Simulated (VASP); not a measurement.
Runs of VASP 6.6.1 on SbPt. The structure is that of space group Fm-3m (No. 225), or close to it. The cells are those of the table. 

| task | level | potentials or basis | cell | gap on the mesh (eV) | pressure (GPa) | relaxed volume (Å³/atom) |
| --- | --- | --- | --- | --- | --- | --- |
| single point | LDA | VASP PAW LDA potentials, release 64 (Pt, Sb) | a = 3.841 Å, angles 60.0°, 2 atoms | none | (a) | - |
| single point | RPBE | VASP PAW PBE potentials, release 64 (Pt, Sb) | a = 3.947 Å, angles 60.0°, 2 atoms | none | -0.4 | - |
| relaxation of cell and atoms | PBE | VASP PAW PBE potentials, release 64 (Pt, Sb) | relaxed from a = 3.986 Å, angles 60.0°, 2 atoms | none | 0.0 | 21.25 |
| relaxation of cell and atoms | RPBE | VASP PAW PBE potentials, release 64 (Pt, Sb) | relaxed from a = 3.986 Å, angles 60.0°, 2 atoms | none | 0.0 | 21.68 |
| relaxation of cell and atoms | LDA | VASP PAW LDA potentials, release 64 (Pt, Sb) | relaxed from a = 3.986 Å, angles 60.0°, 2 atoms | none | 0.0 | (b) |
| single point | PBE | VASP PAW PBE potentials, release 64 (Pt, Sb) | a = 3.922 Å, angles 60.0°, 2 atoms | none | -0.3 | - |
| single point | PBE | VASP PAW PBE potentials, release 64 (Pt, Sb) | a = 3.921 Å, angles 60.0°, 2 atoms | none | -0.3 | - |

Alike in all rows: no spin polarisation; k mesh 6 × 6 × 6; cutoff (eV) 500; smearing methfessel-paxton 0.0709 eV.

Fill in the values left out.

(a) 0.3; (b) 20.08.

Caveats: spin-orbit coupling is left out, which moves the levels of the heavy elements; the PAW data sets were made with another functional, which shifts forces and pressure a little (at least some runs).

A k mesh can miss the band edges, and the runs leave out spin-orbit coupling on Pt, Sb.

A gap of «none» marks levels without a gap at the run's occupations.

Wall time of the runs with 2 atoms in the input: LDA single point, 9.8 s; PBE single point (2 runs), 14 to 15 s each; RPBE single point, 22 s; RPBE cell relaxation, 34 s; PBE cell relaxation, 39 s; LDA cell relaxation, 57 s. They ran on one MPI rank of Intel Xeon Platinum 8259CL (Skylake/Cascade Lake). Launch command: `mpirun -np 1 vasp_std > vasp.out`. Each time covers all that its run computed. The hosts were shared with other jobs, which can slow a run.
